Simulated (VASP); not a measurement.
Wanted: the native input for a VASP 6.6.1 run.

```yaml
Task: single point
Functional: r2SCAN
Dispersion: rVV10
Potentials_or_basis: VASP PAW PBE potentials, release 64 (Hf_pv, N)
Cutoff: 660 eV
k_mesh: 16 × 16 × 16
Occupations: gaussian, width 0.1 eV
Spin: no spin polarisation
Dipole_correction: no
Further_INCAR_settings: ALGO = Normal; EDIFF = 1e-06; NBANDS = 14
```

The system is HfN.

```
CELL_PARAMETERS angstrom
0.00000 2.25764 2.25764
2.25764 0.00000 2.25764
2.25764 2.25764 0.00000
ATOMIC_POSITIONS crystal
Hf 0.00000 0.00000 0.00000
N 0.50000 0.50000 0.50000
```

The input as run:

POSCAR

```
HfN
1.0
    0.0000000000      2.2576361542      2.2576361542
    2.2576361542      0.0000000000      2.2576361542
    2.2576361542      2.2576361542      0.0000000000
Hf N
1 1
Direct
    0.0000000000      0.0000000000      0.0000000000
    0.5000000000      0.5000000000      0.5000000000
```

INCAR.step1

```
SYSTEM = HfN
PREC = Accurate
ENCUT = 660
ISMEAR = 0
SIGMA = 0.1
LREAL = .False.
LASPH = .True.
NELM = 120
NBANDS = 14
GGA = PE
ALGO = Normal
EDIFF = 1E-5
LWAVE = .True.
LCHARG = .False.
GGA_COMPAT = .False.
```

INCAR.step2

```
SYSTEM = HfN
PREC = Accurate
ENCUT = 660
EDIFF = 1E-6
ISMEAR = 0
SIGMA = 0.1
LREAL = .False.
LASPH = .True.
NELM = 120
ALGO = Normal
ISIF = 2
LWAVE = .False.
LCHARG = .False.
METAGGA = R2SCAN
LMIXTAU = .True.
LUSE_VDW = .True.
IVDW_NL = 2
BPARAM = 11.95
CPARAM = 0.0093
NBANDS = 14
ISTART = 1
GGA_COMPAT = .False.
```

KPOINTS

```
regular mesh
0
Gamma
  16 16 16
  0 0 0
```

Potentials or basis: VASP PAW PBE potentials, release 64 (Hf_pv, N).

Run with:

```console
$ cat potpaw_PBE.64/Hf_pv/POTCAR potpaw_PBE.64/N/POTCAR > POTCAR
$ cp INCAR.step1 INCAR
$ mpirun -np 1 vasp_std > vasp.out
$ cp INCAR.step2 INCAR
$ mpirun -np 1 vasp_std > vasp.out
```

It gave:

The pressure is -2.0 GPa. The band gap on the k mesh is zero (an odd number of electrons rules out a gap without spin polarisation).

Caveat: the PAW data sets were made with another functional, which shifts forces and pressure a little; spin-orbit coupling is left out, which moves the levels of the heavy elements; an odd number of electrons without spin polarisation forces a metal; a magnetic or distorted state may lie lower.

It took 6 min on 1 thread of Intel(R) Xeon(R) Processor (Emerald Rapids) (shared host), peak memory 0.32 GiB.
